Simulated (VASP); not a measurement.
A run of VASP 6.6.1 is set up as follows.

INCAR

```
SYSTEM = BaTiO3
PREC     = Accurate       ! precision mode
ENCUT    = 600            ! plane-wave cutoff, eV
EDIFF    = 1E-6           ! SCF threshold, eV
ISMEAR   = 0              ! smearing method
SIGMA    = 0.02           ! smearing width, eV
LREAL    = .FALSE.        ! projectors in reciprocal space
LASPH    = .TRUE.         ! aspherical terms in the spheres
NELM     = 200            ! most SCF steps
ALGO     = Normal         ! electronic algorithm
ISIF     = 2              ! what is computed and relaxed
LWAVE    = .FALSE.        ! write WAVECAR
LCHARG   = .FALSE.        ! write CHGCAR
MAGMOM   = 0 0 0 0 0 0 0 0 0 0 0 0 0 0 0 ! initial moments
LORBIT   = 11             ! projections on sites
LSORBIT  = .TRUE.         ! spin-orbit coupling
GGA_COMPAT= .FALSE.      
LORBMOM  = .TRUE.       
LMAXMIX  = 4              ! l up to which the mixer works
GGA      = PE             ! functional
NBANDS   = 55             ! bands
```

File KPOINTS:

```
regular mesh
0
G
  6 6 6
  0 0 0
```

File POSCAR:

```
BaTiO3
1.0
    4.0194532092      0.0000000000      0.0000000000
    0.0000000000      4.0194532092      0.0000000000
    0.0000000000      0.0000000000      4.0194532092
Ba O Ti
1 3 1
Direct
    0.0000000000      0.0000000000      0.0000000000
    0.5000000000      0.5000000000      0.0000000000
    0.0000000000      0.5000000000      0.5000000000
    0.5000000000      0.0000000000      0.5000000000
    0.5000000000      0.5000000000      0.5000000000
```

Potentials or basis: VASP PAW PBE potentials, release 64 (Ba_sv, O, Ti_sv).

Launch:

```sh
$ cat potpaw_PBE.64/Ba_sv/POTCAR potpaw_PBE.64/O/POTCAR potpaw_PBE.64/Ti_sv/POTCAR > POTCAR
$ mpirun -np 1 vasp_ncl > vasp.out
```

(1) Estimate the pressure.

(2) What does it give for the net moment?

## Answers

(1) 1.5 GPa.

(2) 0.00 μB per cell.

Run time: the PBE single point with spin-orbit coupling behind this (5 atoms in its input) needed 3.8 min of wall time on one MPI rank of virtual AMD Turin. The host was shared, so the time is rough.
